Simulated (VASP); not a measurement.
Here is a VASP 6.6.1 calculation.

Contents of INCAR:

```
ALGO     = Fast           # electronic algorithm
EDIFF    = 1E-7           # SCF threshold, eV
EDIFFG   = -0.01          # ionic threshold
ENCUT    = 600            # plane-wave cutoff, eV
GGA      = PE             # functional
IBRION   = 2              # ionic algorithm
ISIF     = 3              # what is computed and relaxed
ISMEAR   = 0              # smearing method
LASPH    = T              # aspherical terms in the spheres
LCHARG   = F              # write CHGCAR
LREAL    = F              # projectors in reciprocal space
LWAVE    = F              # write WAVECAR
NELM     = 80             # most SCF steps
NSW      = 100            # ionic steps
PREC     = Accurate       # precision mode
SIGMA    = 0.1            # smearing width, eV
```

KPOINTS

```
k-points
0
Gamma
  12 12 12
```

Contents of POSCAR:

```
Ta3Cr
1.0
    0.0000000000      3.2084458077      3.2084458077
    3.2084458077      0.0000000000      3.2084458077
    3.2084458077      3.2084458077      0.0000000000
Ta Cr
3 1
Direct
    0.2500000000      0.2500000000      0.2500000000
    0.7500000000      0.7500000000      0.7500000000
    0.5000000000      0.5000000000      0.5000000000
    0.0000000000      0.0000000000      0.0000000000
```

Potentials or basis: VASP PAW PBE potentials, release 64 (Ta_pv, Cr_pv).

Launch:

```sh
$ cat potpaw_PBE.64/Ta_pv/POTCAR potpaw_PBE.64/Cr_pv/POTCAR > POTCAR
$ mpirun -np 1 vasp_std > vasp.out
```

Task: Estimate the relaxed cell.

Result: a = 4.549 Å, b = 4.549 Å, c = 4.549 Å, α = 60.00°, β = 60.00°, γ = 60.00°.

Task: Predict the space group after relaxing (to 0.1 Å).

Result: Fm-3m (No. 225).

Step by step:
| step | energy change (eV) | largest force (eV/Å) | pressure (GPa) | volume (Å³) |
| --- | --- | --- | --- | --- |
| 1 | 0.0000 | 0.0000 | 1.50 | 66.06 |
| 2 | 0.0070 | 0.0000 | -2.95 | 67.54 |
| 3 | -0.0022 | 0.0000 | -0.01 | 66.55 |

Caveat: spin-orbit coupling is left out, which moves the levels of the heavy elements; the run has no spin polarisation. Spin polarisation is off, so any magnetic state and its effect on volume and gap are missing.

The PBE cell relaxation behind this (4 atoms in its input) took 3.3 min of wall time on one MPI rank of Intel Xeon 6975P-C (Granite Rapids). The host was shared, so the time is rough.
